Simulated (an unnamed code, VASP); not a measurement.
One calculation of Rb2ClF, two programs

Contents of INCAR:

```
ALGO = Normal
EDIFF = 1E-7
ENCUT = 520
GGA = PE
ISIF = 2
ISMEAR = 0
LASPH = T
LCHARG = F
LREAL = F
LWAVE = F
NBANDS = 24
NELM = 60
PREC = Accurate
SIGMA = 0.01
```

File KPOINTS:

```
k-points
0
Gamma
  6 6 6
```

File POSCAR:

```
Rb2ClF
1.0
    2.2043826155      1.2727008964      7.3388503390
   -2.2043826155      1.2727008964      7.3388503390
    0.0000000000     -2.5454017929      7.3388503390
F Cl Rb
1 1 2
Direct
    1.0000000000      0.0000000000      0.0000000000
    0.5000000000      0.5000000000      0.5000000000
    0.2617576454      0.2617576454      0.2617576454
    0.7382423546      0.7382423546      0.7382423546
```

Input for the unnamed code:

```yaml
crystal:
  lattice:
    - [2.2043826155, 1.2727008964, 7.338850339]
    - [-2.2043826155, 1.2727008964, 7.338850339]
    - [0.0, -2.5454017929, 7.338850339]
  atoms:
    - { symbol: F, position: [1.0, 0.0, 0.0] }
    - { symbol: Cl, position: [0.5, 0.5, 0.5] }
    - { symbol: Rb, position: [0.2617576454, 0.2617576454, 0.2617576454] }
    - { symbol: Rb, position: [0.7382423546, 0.7382423546, 0.7382423546] }
kpoints:
  mp_grid: { grid: [6, 6, 6] }
hamiltonian:
  xc: pbe
scf:
  occupations: { method: fixed }
  n_extra_bands: 5
output:
  forces: true
  stress: true
  eigenvalues: true
```

Alike in both runs: task single point; functional PBE; k mesh 6 × 6 × 6; no spin polarisation.

```csv
,VASP,unnamed code
version,VASP 6.6.1,unnamed code
potentials or method,"VASP PAW PBE potentials, release 64 (F, Cl, Rb_sv)","plane waves, PAW"
plane-wave cutoff (eV),520,420
occupations,"gaussian, width 0.01 eV",fixed
valence electrons in the cell,32,32
```

```tsv
	VASP	unnamed code	unnamed code less VASP
gap on the k mesh at the Fermi level (eV)	4.67	4.67	+0.003
pressure (GPa)	-0.5	-0.5	+0.02
rms of the force components (eV/Å)	0.010	0.010	-0.0006
```

Atom by atom the forces differ by 0.001 eV/Å (rms over components).

Cost of the runs:

- unnamed code: 2.4 s of wall time on 2 threads of an Arm Neoverse V1, started by `dft run input.yaml --threads 2 --pin off --max-ram 2764MiB --backend cpu --events-out ev --progress --plain --runs-dir out`.

Each run was timed once on a shared host, so it is rough. A time includes anything else that the run computed. The unnamed code was a development build.
